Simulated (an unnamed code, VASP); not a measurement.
# One calculation of MoSe2, two programs

```
Se Mo
1.0
     3.41300    0.00000    0.00000
    -1.70650    2.95574    0.00000
     0.00000    0.00000   32.68329
Se Mo
2 1
Direct
  0.33333 0.66667 0.44696
  0.33333 0.66667 0.55301
  0.00000 0.00000 0.49999
```

Alike in both runs: task single point; functional PBE; dispersion D3(BJ); k mesh 9 × 9 × 1; occupations gaussian, width 0.02 eV; no spin polarisation.

|  | VASP | unnamed code |
| --- | --- | --- |
| version | VASP 6.6.1 | unnamed code |
| potentials or method | VASP PAW PBE potentials, release 64 (Se, Mo_sv), cutoff 400 eV | scalar-relativistic, plane waves, PAW |
| valence electrons in the cell | 26 | 46 |

The unnamed code gave:

* gap on the k mesh at the Fermi level (eV): 1.30
* least direct gap on the mesh (eV): 1.30
* rms of the force components (eV/Å): 0.671

Problem. Estimate VASP's values.

Solution. gap on the k mesh at the Fermi level (eV): 1.30; least direct gap on the mesh (eV): 1.30; rms of the force components (eV/Å): 0.658.

VASP's potentials hold 26 valence electrons a cell and the unnamed code's 46, so a difference there can come from the potentials and not from the codes. The unnamed code's warnings: structure snapped to symmetry.

Run times:

|  | VASP | unnamed code |
| --- | --- | --- |
| wall time | not given | 12 s |
| run on | 1 core | 2 threads |
| processor | Intel Xeon 6975P-C (Granite Rapids) | Arm Neoverse N1 |
| launch command | `mpirun -np 1 vasp_std > vasp.out` | `dft run input.yaml --threads 2 --pin off --max-ram 6144MiB --backend cpu --events-out ev --progress --plain --runs-dir out` |

Each time is that of a single run on a host shared with other jobs, which can slow it. A time includes anything else that the run computed. The unnamed code was a development build. These times show the scale of the cost.
